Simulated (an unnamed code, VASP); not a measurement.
# One calculation of Tl, two programs

Contents of INCAR:

```
SYSTEM = Tl
PREC = Accurate
ENCUT = 600
EDIFF = 1E-7
ISMEAR = -1
SIGMA = 0.1
LREAL = .False.
LASPH = .True.
NELM = 100
ALGO = Normal
ISIF = 3
LWAVE = .False.
LCHARG = .False.
GGA = B5
ALDAX = 1.0
AGGAX = 1.0
AGGAC = 1.0
ALDAC = 0.0
IBRION = 2
NSW = 80
EDIFFG = -0.01
```

File KPOINTS:

```
regular mesh
0
Gamma
  7 7 10
  0 0 0
```

File POSCAR:

```
Tl
1.0
    5.4111348334      0.0000000000      0.0000000000
   -2.7055674167      4.6861802290      0.0000000000
    0.0000000000      0.0000000000      3.3170256529
Tl
3
Direct
    0.0000000000      0.0000000000      0.0000000000
    0.3333333333      0.6666666667      0.5000000000
    0.6666666667      0.3333333333      0.5000000000
```

Input for the unnamed code:

```yaml
crystal:
  lattice:
    - [5.4111348334, 0.0, 0.0]
    - [-2.7055674167, 4.686180229, 0.0]
    - [0.0, 0.0, 3.3170256529]
  atoms:
    - { symbol: Tl, position: [0.0, 0.0, 0.0] }
    - { symbol: Tl, position: [0.3333333333, 0.6666666667, 0.5] }
    - { symbol: Tl, position: [0.6666666667, 0.3333333333, 0.5] }
hamiltonian:
  xc: blyp
  pseudopotentials:
    kind: paw
    paw:
      Tl: "pseudopotentials/Tl.paw"
basis:
  ecutwfc: 420
  fft_grid_basis: typed
kpoints:
  mp_grid: { grid: [7, 7, 10], shift: [0, 0, 0] }
magnetization:
  spin_polarized: false
scf:
  occupations: { method: fermi_dirac, width: 0.1 }
relax:
  max_steps: 60
  f_tol: 0.01
  cell: {}
```

Alike in both runs: task relaxation of cell and atoms; functional BLYP; k mesh 7 × 7 × 10; occupations fermi-dirac, width 0.1 eV; no spin polarisation.

```csv
,VASP,unnamed code
version,VASP 6.6.1,unnamed code
potentials or method,"VASP PAW PBE potentials, release 64 (Tl_d), cutoff 600 eV","plane waves (420 eV) with PAW, scalar-relativistic"
valence electrons in the cell,39,39
```

|  | VASP | unnamed code | unnamed code less VASP |
| --- | --- | --- | --- |
| relaxed volume (Å³/atom) | 35.95 | 35.92 | -0.037 |
| relaxed length of the cell vector where the two differ most in proportion (Å) | 3.576 | 3.592 | +0.0166 |

VASP's potentials were made for PBE, not for BLYP.

Spin-orbit coupling is off throughout. Noted on VASP's run: the volume moved by over 15 %.

Time and hardware:

|  | unnamed code | VASP |
| --- | --- | --- |
| wall time | 14 s | not given |
| run on | 2 threads | 1 core |
| processor | Arm Neoverse V1 | Intel Xeon Platinum 8559C (Emerald Rapids) |
| launch command | not recorded | `mpirun -np 1 vasp_std > vasp.out` |

Each run was timed once on a host shared with other jobs, which can slow it. The unnamed code's time covers its whole relaxation, of 6 steps. The unnamed code was a development build.
